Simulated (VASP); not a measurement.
Set up this calculation in VASP 6.6.1, as the native input.

- Task: single point
- Functional: r2SCAN
- Potentials or basis: VASP PAW PBE potentials, release 64 (In_d, P)
- Cutoff: 550 eV
- k mesh: 4 × 4 × 4
- Occupations: gaussian, width 0.01 eV
- Spin: no spin polarisation
- Dipole correction: no
- Further INCAR settings: ALGO = Normal; EDIFF = 1e-06; NBANDS = 16

Crystal: InP.

```xyz
2
Lattice="0.0000 2.9538 2.9538 2.9538 0.0000 2.9538 2.9538 2.9538 0.0000" Properties=species:S:1:pos:R:3 pbc="T T T"
In    0.0000    0.0000    0.0000
P     1.4769    1.4769    1.4769
```

The input as run:

POSCAR

```
InP
1.0
    0.0000000000      2.9537876348      2.9537876348
    2.9537876348      0.0000000000      2.9537876348
    2.9537876348      2.9537876348      0.0000000000
In P
1 1
Direct
    0.0000000000      0.0000000000      0.0000000000
    0.2500000000      0.2500000000      0.2500000000
```

INCAR.step1

```
SYSTEM = InP
PREC     = Accurate       ! precision mode
ENCUT    = 550            ! plane-wave cutoff, eV
ISMEAR   = 0              ! smearing method
SIGMA    = 0.01           ! smearing width, eV
LREAL    = .FALSE.        ! projectors in reciprocal space
LASPH    = .TRUE.         ! aspherical terms in the spheres
NELM     = 120            ! most SCF steps
NBANDS   = 16             ! bands
GGA      = PE             ! functional
ALGO     = Normal         ! electronic algorithm
EDIFF    = 1E-5           ! SCF threshold, eV
LWAVE    = .TRUE.         ! write WAVECAR
LCHARG   = .FALSE.        ! write CHGCAR
GGA_COMPAT= .FALSE.
```

INCAR.step2

```
SYSTEM = InP
PREC     = Accurate       ! precision mode
ENCUT    = 550            ! plane-wave cutoff, eV
EDIFF    = 1E-6           ! SCF threshold, eV
ISMEAR   = 0              ! smearing method
SIGMA    = 0.01           ! smearing width, eV
LREAL    = .FALSE.        ! projectors in reciprocal space
LASPH    = .TRUE.         ! aspherical terms in the spheres
NELM     = 120            ! most SCF steps
ALGO     = Normal         ! electronic algorithm
ISIF     = 2              ! what is computed and relaxed
LWAVE    = .FALSE.        ! write WAVECAR
LCHARG   = .TRUE.         ! write CHGCAR
METAGGA  = R2SCAN         ! meta-GGA
LMIXTAU  = .TRUE.       
LELF     = .TRUE.         ! ELF
LVHAR    = .TRUE.       
NBANDS   = 16             ! bands
ISTART   = 1            
GGA_COMPAT= .FALSE.
```

KPOINTS

```
Automatic mesh
0
G
  4 4 4
  0 0 0
```

Potentials or basis: VASP PAW PBE potentials, release 64 (In_d, P).

The run is started by

```bash
$ cat potpaw_PBE.64/In_d/POTCAR potpaw_PBE.64/P/POTCAR > POTCAR
$ cp INCAR.step1 INCAR
$ mpirun -np 1 vasp_std > vasp.out
$ cp INCAR.step2 INCAR
$ mpirun -np 1 vasp_std > vasp.out
```

Results of the run:

```
Pressure               : 0.1 GPa
Band gap on the k mesh : 1.02 eV, direct
```

Caveat: the k points lie up to 0.46 Å⁻¹ apart; the PAW data sets were made with another functional, which shifts forces and pressure a little; spin-orbit coupling is left out, which moves the levels of the heavy elements.

It took 22 s on 1 thread of Intel(R) Xeon(R) Platinum 8375C CPU @ 2.90GHz (Ice Lake), with other jobs on the host, peak memory 0.18 GiB.
